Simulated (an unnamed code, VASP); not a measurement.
**Two plane-wave programs on GaN**

The input INCAR:

```
SYSTEM = GaN
PREC = Accurate
ENCUT = 520
EDIFF = 1E-6
ISMEAR = 0
SIGMA = 0.05
LREAL = .FALSE.
LASPH = .TRUE.
NELM = 100
ALGO = Normal
ISIF = 2
LWAVE = .FALSE.
LCHARG = .TRUE.
GGA = PE
LELF = .TRUE.
LVHAR = .TRUE.
NBANDS = 46
```

File KPOINTS:

```
Automatic mesh
0
G
  6 6 6
  0 0 0
```

POSCAR

```
GaN
1.0
    4.5070012150      0.0000000000      0.0000000000
    0.0000000000     -4.5070012150      0.0000000000
    0.0000000000      0.0000000000     -4.5070012150
Ga N
4 4
Direct
    0.0000000000      0.5000000000      0.3801864090
    0.5000000000      0.0000000000      0.5000000000
    0.5000000000      0.5000000000      0.0000000000
    0.0000000000      0.0000000000      0.0000000000
    0.7500000000      0.7500000000      0.7500000000
    0.2500000000      0.2500000000      0.7500000000
    0.2500000000      0.7500000000      0.2500000000
    0.7500000000      0.2500000000      0.2500000000
```

Input for the unnamed code:

```yaml
crystal:
  lattice:
    - [4.507001215, 0.0, 0.0]
    - [0.0, -4.507001215, 0.0]
    - [0.0, 0.0, -4.507001215]
  atoms:
    - { symbol: Ga, position: [0.0, 0.5, 0.380186409] }
    - { symbol: Ga, position: [0.5, 0.0, 0.5] }
    - { symbol: Ga, position: [0.5, 0.5, 0.0] }
    - { symbol: Ga, position: [0.0, 0.0, 0.0] }
    - { symbol: "N", position: [0.75, 0.75, 0.75] }
    - { symbol: "N", position: [0.25, 0.25, 0.75] }
    - { symbol: "N", position: [0.25, 0.75, 0.25] }
    - { symbol: "N", position: [0.75, 0.25, 0.25] }
basis:
  ecutwfc: 420
kpoints:
  mp_grid: { grid: [6, 6, 6] }
hamiltonian:
  xc: pbe
scf:
  occupations: { method: gaussian, width: 0.05 }
output:
  forces: true
  stress: true
  eigenvalues: true
```

Alike in both runs: task single point; functional PBE; k mesh 6 × 6 × 6; occupations gaussian, width 0.05 eV; no spin polarisation.

|  | VASP | unnamed code |
| --- | --- | --- |
| version | VASP 6.6.1 | unnamed code |
| potentials or method | VASP PAW PBE potentials, release 64 (Ga_d, N), cutoff 520 eV | scalar-relativistic, plane waves, PAW |
| valence electrons in the cell | 72 | 72 |

```csv
,VASP,unnamed code,unnamed code less VASP
gap on the k mesh at the Fermi level (eV),0.98,0.99,+0.011
least direct gap on the mesh (eV),0.98,0.99,+0.011
pressure (GPa),12.8,12.9,+0.11
"traceless stress, the component that is largest in VASP (GPa)",-9.59,-9.88,-0.289
rms of the force components (eV/Å),2.082,2.104,+0.0221
```

Atom by atom the forces differ by 0.034 eV/Å (rms over components). The functional is the same, so the differences come from potentials, cutoffs and numerics.

Time and hardware:

|  | unnamed code | VASP |
| --- | --- | --- |
| wall time | 12 s | not given |
| run on | 2 threads | 1 core |
| processor | Arm Neoverse V1 | Intel Xeon Platinum 8259CL (Skylake/Cascade Lake) |
| launch command | `dft run input.yaml --threads 2 --pin off --max-ram 5120MiB --backend cpu --events-out ev --progress --plain --runs-dir out` | `mpirun -np 1 vasp_std > vasp.out` |

Each run was timed once on a host shared with other jobs, which can slow it. A time includes anything else that the run computed. The unnamed code was a development build.
